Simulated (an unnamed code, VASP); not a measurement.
**Two plane-wave programs on W2C3**

```
W C
1.0
     0.00000    0.00000    2.99389
     2.85096   -3.13071    0.00000
     5.70192    6.26142    0.00000
W C
4 6
Direct
  0.50000 0.50000 0.00000
  0.50000 0.50000 0.50000
  0.50000 0.00000 0.25000
  0.50000 0.00000 0.75000
  0.00000 0.61410 0.19295
  0.00000 0.61410 0.69295
  0.00000 0.38590 0.30705
  0.00000 0.38590 0.80705
  0.50000 0.00000 0.00000
  0.50000 0.00000 0.50000
```

Alike in both runs: task single point; functional PBE; k mesh 8 × 6 × 4; occupations gaussian, width 0.2 eV; no spin polarisation.

|  | VASP | unnamed code |
| --- | --- | --- |
| version | VASP 6.6.1 | unnamed code |
| potentials or method | VASP PAW PBE potentials, release 64 (W_sv, C) | scalar-relativistic, plane waves, PAW |
| plane-wave cutoff (eV) | 600 | 420 |
| valence electrons in the cell | 80 | 80 |

```csv
,VASP,unnamed code,unnamed code less VASP
gap on the k mesh at the Fermi level (eV),none,none,-
pressure (GPa),0.6,0.0,-0.60
"traceless stress, the component that is largest in VASP (GPa)",0.56,0.46,-0.093
rms of the force components (eV/Å),0.017,0.008,-0.0091
```

Atom by atom the forces differ by 0.009 eV/Å (rms over components). A gap of «none» marks a metal or a gap that the smearing closes.

Neither program's run includes spin-orbit coupling.

Run times:

|  | VASP | unnamed code |
| --- | --- | --- |
| wall time | not given | 29 s |
| run on | 1 core | 1 thread |
| processor | virtual AMD Turin | Intel Xeon Platinum 8259CL (Skylake/Cascade Lake) |
| launch command | `mpirun -np 1 vasp_std > vasp.out` | `dft run input.yaml --threads 1 --pin off --max-ram 2560MiB --backend cpu --events-out ev --progress --plain --runs-dir out` |

Each time is that of a single run on a host shared with other jobs, which can slow it. A time includes anything else that the run computed. The unnamed code was a development build.
